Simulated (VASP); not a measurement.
Input of a VASP 6.6.1 run:

File INCAR:

```
SYSTEM = Hf7SiO15
PREC = Accurate
ENCUT = 520
EDIFF = 1E-6
ISMEAR = -1
SIGMA = 0.01
LREAL = .False.
LASPH = .True.
NELM = 120
ALGO = Normal
ISIF = 2
LWAVE = .False.
LCHARG = .False.
GGA = CA
NBANDS = 99
NELECT = 162.0
GGA_COMPAT = .False.
```

KPOINTS

```
Automatic mesh
0
Gamma
  1 1 1
  0.25 0.25 0.25
```

POSCAR

```
Hf7SiO15
1.0
    0.0000000000      5.0697034800      5.1017273300
    5.2943205200      0.0000000000      5.1017273300
    5.2943205200      5.0697034800      0.0000000000
Hf Si O
7 1 15
Direct
    0.2221654100      0.0059654500      0.0329562600
    0.2392666700      0.4935063300      0.9984368700
    0.7476889300      0.9669951100      0.4890760000
    0.2228878600      0.0185306100      0.5020021700
    0.7201478100      0.5095988700      0.0042155100
    0.2552437700      0.4791770500      0.4805210400
    0.7467373900      1.0254690700      0.9470419300
    0.6760406400      0.4948214600      0.6234591300
    0.0351631800      0.3572299900      0.0266467700
    0.5679344500      0.7897205900      0.5092471400
    0.4197032700      0.4858003500      0.6528614900
    0.8917793300      1.0009313500      0.1439344000
    0.1793073400      0.3522569100      0.3318585700
    0.6719842800      0.8496728600      0.8499253800
    0.3492722900      0.6626921300      0.1283725800
    0.8353618500      0.2264321300      0.6124425000
    0.0878927300      0.8726433800      0.4290706700
    0.5921639800      0.3805572900      0.9173981500
    0.4103538900      0.0533383900      0.1428294800
    0.8885939000      0.5433005300      0.6431275300
    0.2850679500      0.1280565100      0.6937252000
    0.0746493300      0.8124834300      0.8465635400
    0.6034890400      0.3015994000      0.3388538200
```

Potentials or basis: VASP PAW LDA potentials, release 64 (Hf_pv, Si, O).

Command:

```sh
$ cat potpaw_LDA.64/Hf_pv/POTCAR potpaw_LDA.64/Si/POTCAR potpaw_LDA.64/O/POTCAR > POTCAR
$ mpirun -np 1 vasp_std > vasp.out
```

Task: What does it give for the largest force?

Result: 0.452 eV/Å.

Forces in eV/Å, atoms in the order of the input:
```
Hf   0.082  0.158  0.045
Hf  -0.340  0.029 -0.088
Hf  -0.188 -0.124  0.057
Hf   0.042 -0.217  0.184
Hf  -0.289 -0.137 -0.283
Hf  -0.345  0.045 -0.009
Hf   0.005 -0.227  0.235
Si   0.147  0.061 -0.084
O    0.150 -0.115  0.136
O    0.274  0.110  0.117
O    0.072 -0.042 -0.233
O    0.073  0.042  0.054
O   -0.209  0.285  0.002
O   -0.090  0.243  0.016
O    0.129  0.041  0.040
O    0.138  0.390 -0.182
O    0.062 -0.163 -0.038
O    0.115 -0.061  0.090
O   -0.040 -0.238 -0.054
O    0.152 -0.035  0.042
O    0.102  0.004 -0.143
O    0.006 -0.006  0.076
O   -0.047 -0.040  0.019
```

Caveat: the cell carries a net charge on a neutralising background, which shifts energy and pressure.

The LDA single point behind this (23 atoms in its input) took 4.4 min of wall time on one MPI rank of Intel Xeon 8481C. The host was shared with other jobs.
